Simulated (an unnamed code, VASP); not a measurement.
BP: VASP beside the unnamed code

The input INCAR:

```
SYSTEM = BP
PREC = Accurate ; ENCUT = 420
EDIFF = 1E-6 ; ISMEAR = 0
SIGMA = 0.02 ; LREAL = .FALSE.
LASPH = .TRUE. ; NELM = 120
ALGO = Normal ; ISIF = 2
LWAVE = .FALSE. ; LCHARG = .TRUE.
LDIPOL = .TRUE. ; IDIPOL = 3
DIPOL = 0.5 0.5 0.500 ; GGA = PE
LELF = .TRUE. ; LVHAR = .TRUE.
LVACPOTAV = .TRUE. ; NBANDS = 11
GGA_COMPAT = .FALSE. ; NELMDL = -8
```

KPOINTS

```
Automatic mesh
0
G
  12 12 1
  0 0 0
```

File POSCAR:

```
BP
1.0
    3.1590000000      0.0000000000      0.0000000000
   -1.5795000000      2.7357742506      0.0000000000
    0.0000000000      0.0000000000     28.0000000000
B P
1 1
Direct
    0.3333333333      0.6666666667      0.5101964286
    0.6666666667      0.3333333333      0.4898035714
```

Input for the unnamed code:

```yaml
crystal:
  lattice:
    - [3.159, 0.0, 0.0]
    - [-1.5795, 2.7357742506, 0.0]
    - [0.0, 0.0, 28.0]
  atoms:
    - { symbol: B, position: [0.3333333333, 0.6666666667, 0.5101964286] }
    - { symbol: P, position: [0.6666666667, 0.3333333333, 0.4898035714] }
  periodic: [true, true, false]
basis:
  ecutwfc: 420
kpoints:
  mp_grid: { grid: [12, 12, 1] }
hamiltonian:
  xc: pbe
scf:
  occupations: { method: gaussian, width: 0.02 }
output:
  forces: true
  stress: true
  eigenvalues: true
```

Alike in both runs: task single point; functional PBE; k mesh 12 × 12 × 1; occupations gaussian, width 0.02 eV; no spin polarisation.

|  | VASP | unnamed code |
| --- | --- | --- |
| version | VASP 6.6.1 | unnamed code |
| potentials or method | VASP PAW PBE potentials, release 64 (B, P) | scalar-relativistic, plane waves, PAW |
| plane-wave cutoff (eV) | 420 | 420 |
| valence electrons in the cell | 8 | 8 |

```tsv
	VASP	unnamed code	unnamed code less VASP
gap on the k mesh at the Fermi level (eV)	1.29	1.29	+0.002
least direct gap on the mesh (eV)	1.31	1.29	-0.016
rms of the force components (eV/Å)	1.340	1.336	-0.0040
```

Atom by atom the forces differ by 0.004 eV/Å (rms over components).

Time and hardware:

- unnamed code: 3.4 s of wall time on 1 thread of an AMD EPYC 7R43 (Zen 3), started by `dft run input.yaml --threads 1 --pin off --max-ram 3072MiB --backend cpu --events-out ev --progress --plain --runs-dir out`.

Each run was timed once on a host shared with other jobs, which can slow it. A run may also have computed things that aren't shown. The unnamed code was a development build. These times show the scale of the cost.
